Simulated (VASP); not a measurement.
Here is a VASP 6.6.1 calculation.

File INCAR:

```
SYSTEM = Se
PREC     = Accurate       ! precision mode
ENCUT    = 520            ! plane-wave cutoff, eV
EDIFF    = 1E-6           ! SCF threshold, eV
ISMEAR   = -1             ! smearing method
SIGMA    = 0.08           ! smearing width, eV
LREAL    = .False.        ! projectors in reciprocal space
LASPH    = .True.         ! aspherical terms in the spheres
NELM     = 60             ! most SCF steps
ALGO     = Normal         ! electronic algorithm
ISIF     = 2              ! what is computed and relaxed
LWAVE    = .False.        ! write WAVECAR
LCHARG   = .False.        ! write CHGCAR
GGA      = PE             ! functional
NBANDS   = 13             ! bands
```

KPOINTS

```
regular mesh
0
Gamma
  14 14 8
  0 0 0
```

POSCAR

```
Se
1.0
    3.5200158345      0.0000000000      0.0000000000
   -1.7600079173      3.0484231344      0.0000000000
    0.0000000000      0.0000000000      3.8260355059
Se
2
Direct
    0.3333333333      0.6666666667      0.2500000000
    0.6666666667      0.3333333333      0.7500000000
```

Potentials or basis: VASP PAW PBE potentials, release 64 (Se).

Run with:

```bash
$ cat potpaw_PBE.64/Se/POTCAR > POTCAR
$ mpirun -np 1 vasp_std > vasp.out
```

(1) Predict the pressure.

(2) Estimate the band gap on the k mesh.

Results:

(1) 5.6 GPa.

(2) zero (bands 6 and 7 overlap by 2.50 eV).

Caveat: the cell stands under pressure.

Run time: the PBE single point behind this (2 atoms in its input) took 43 s of wall time on one MPI rank of Intel Xeon Platinum 8488C (Sapphire Rapids). The host was shared with other jobs, which can slow a run.
